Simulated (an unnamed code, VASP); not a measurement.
**MgSe: VASP beside the unnamed code**

```xyz
4
Lattice="4.2228 0.0000 0.0000 -2.1114 3.6571 0.0000 0.0000 0.0000 6.4511" Properties=species:S:1:pos:R:3 pbc="T T T"
Mg    0.0000    2.4380   -0.0576
Mg    2.1114    1.2190    3.1680
Se    0.0000    2.4380    2.4767
Se    2.1114    1.2190    5.7023
```

Change from the starting cell: uniaxial_z strain -5.3%.

Alike in both runs: task single point; functional r2SCAN; k mesh 12 × 12 × 4; no spin polarisation.

```csv
,VASP,unnamed code
version,VASP 6.6.1,unnamed code
potentials or method,"VASP PAW PBE potentials, release 64 (Mg, Se)","plane waves, PAW"
plane-wave cutoff (eV),660,500
occupations,"gaussian, width 0.01 eV",fixed
valence electrons in the cell,16,52
```

|  | VASP | unnamed code | unnamed code less VASP |
| --- | --- | --- | --- |
| gap on the k mesh at the Fermi level (eV) | 3.34 | 3.36 | +0.016 |
| pressure (GPa) | 2.6 | 2.8 | +0.21 |
| traceless stress, the component that is largest in VASP (GPa) | 1.15 | 1.12 | -0.031 |
| rms of the force components (eV/Å) | 0.004 | 0.001 | -0.0027 |

VASP's potentials were made for PBE, not for r2SCAN. Atom by atom the forces differ by 0.003 eV/Å (rms over components). VASP's potentials hold 16 valence electrons a cell and the unnamed code's 52, so a difference there can come from the potentials and not from the codes.

Run times:

- unnamed code: 4.3 s of wall time on 4 threads (processor not recorded), started by `dft run input.yaml --threads 4 --pin off --max-ram 3686MiB --backend cpu --events-out ev --progress --plain --runs-dir out`.

Each run was timed once on a host shared with other jobs, which can slow it. A time includes anything else that the run computed. The unnamed code was a development build. These times show the scale of the cost.
